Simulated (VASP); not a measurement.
Set up this calculation in VASP 6.6.1, as the native input.

```yaml
Task: single point
Functional: r2SCAN
Dispersion: D3(BJ)
Potentials_or_basis: VASP PAW PBE potentials, release 64 (S, H, O)
Cutoff: 520 eV
k_mesh: 1 × 1 × 1
Occupations: fermi-dirac, width 0.02 eV
Spin: no spin polarisation
Dipole_correction: no
Further_INCAR_settings: LREAL = Auto; ALGO = Normal; EDIFF = 1e-06; NBANDS = 39
```

H4SO:

```
S H O
1.0
     6.46330    0.00000    0.00000
     0.00000    6.46330    0.00000
     0.00000    0.00000    6.46330
S H O
3 12 3
Direct
  0.14610 0.10535 0.80860
  0.74117 0.82650 0.64467
  0.66235 0.02118 0.18685
  0.23112 0.98249 0.66921
  0.25448 0.00139 0.96940
  0.61162 0.67219 0.60505
  0.75892 0.77284 0.84067
  0.54019 0.13354 0.30896
  0.56092 0.10060 0.01445
  0.47511 0.36279 0.61068
  0.31060 0.42701 0.45192
  0.76428 0.28337 0.94540
  0.79184 0.38025 0.73452
  0.84624 0.50222 0.41539
  0.83824 0.28767 0.33248
  0.44711 0.44875 0.49004
  0.70447 0.38850 0.85925
  0.91678 0.38227 0.42854
```

These files were run (other wordings do the same):

POSCAR

```
H4SO
1.0
    6.4633040000      0.0000000000      0.0000000000
    0.0000000000      6.4633040000      0.0000000000
    0.0000000000      0.0000000000      6.4633040000
S H O
3 12 3
Direct
    0.1461017461      0.1053485957      0.8085957275
    0.7411689130      0.8264967886      0.6446702801
    0.6623547337      0.0211811173      0.1868548965
    0.2311201825     -0.0175142621      0.6692088133
    0.2544828465      0.0013924767      0.9693958384
    0.6116221672      0.6721949022      0.6050465830
    0.7589152545      0.7728400211      0.8406691067
    0.5401881143      0.1335385122      0.3089596281
    0.5609205447      0.1005987031      0.0144508134
    0.4751130382      0.3627865872      0.6106783775
    0.3105996562      0.4270107054      0.4519205657
    0.7642840256      0.2833690014      0.9453988239
    0.7918395916      0.3802544333      0.7345159689
   -0.1537603678      0.5022199172      0.4153912612
   -0.1617593726      0.2876702071      0.3324770118
    0.4471087852      0.4487488133      0.4900434824
    0.7044694169      0.3885009896      0.8592509342
   -0.0832236887      0.3822657885      0.4285424297
```

INCAR.step1

```
SYSTEM = H4SO
PREC = Accurate ; ENCUT = 520
ISMEAR = -1 ; SIGMA = 0.02
LREAL = Auto ; LASPH = .True.
NELM = 100 ; NBANDS = 39
GGA = PE ; ALGO = Normal
EDIFF = 1E-4 ; LWAVE = .True.
LCHARG = .False.
```

INCAR.step2

```
SYSTEM = H4SO
PREC = Accurate ; ENCUT = 520
EDIFF = 1E-6 ; ISMEAR = -1
SIGMA = 0.02 ; LREAL = Auto
LASPH = .True. ; NELM = 100
ALGO = Normal ; ISIF = 2
LWAVE = .False. ; LCHARG = .True.
METAGGA = R2SCAN ; LMIXTAU = .True.
IVDW = 12 ; VDW_S6 = 1.0
VDW_S8 = 0.78981345 ; VDW_A1 = 0.49484001
VDW_A2 = 5.73083694 ; LELF = .True.
LVHAR = .True. ; NBANDS = 39
ISTART = 1
```

KPOINTS

```
regular mesh
0
Gamma
  1 1 1
  0 0 0
```

Potentials or basis: VASP PAW PBE potentials, release 64 (S, H, O).

Launch:

```console
$ cat potpaw_PBE.64/S/POTCAR potpaw_PBE.64/H/POTCAR potpaw_PBE.64/O/POTCAR > POTCAR
$ cp INCAR.step1 INCAR
$ mpirun -np 1 vasp_gam > vasp.out
$ cp INCAR.step2 INCAR
$ mpirun -np 1 vasp_gam > vasp.out
```

Results of the run:

```yaml
Pressure: 0.8 GPa
Largest_force: 4.601 eV/Å
Dispersion_energy_per_atom: -0.023 eV
```

Caveat: the k points lie up to 0.97 Å⁻¹ apart, too coarse for converged energies, forces and pressures; the atoms stand as in a frame of molecular dynamics; the PAW data sets were made with another functional, which shifts forces and pressure a little.

Run time: 69 s on 1 thread of Intel Xeon 8481C, with other jobs on the host, peak memory 0.33 GiB.
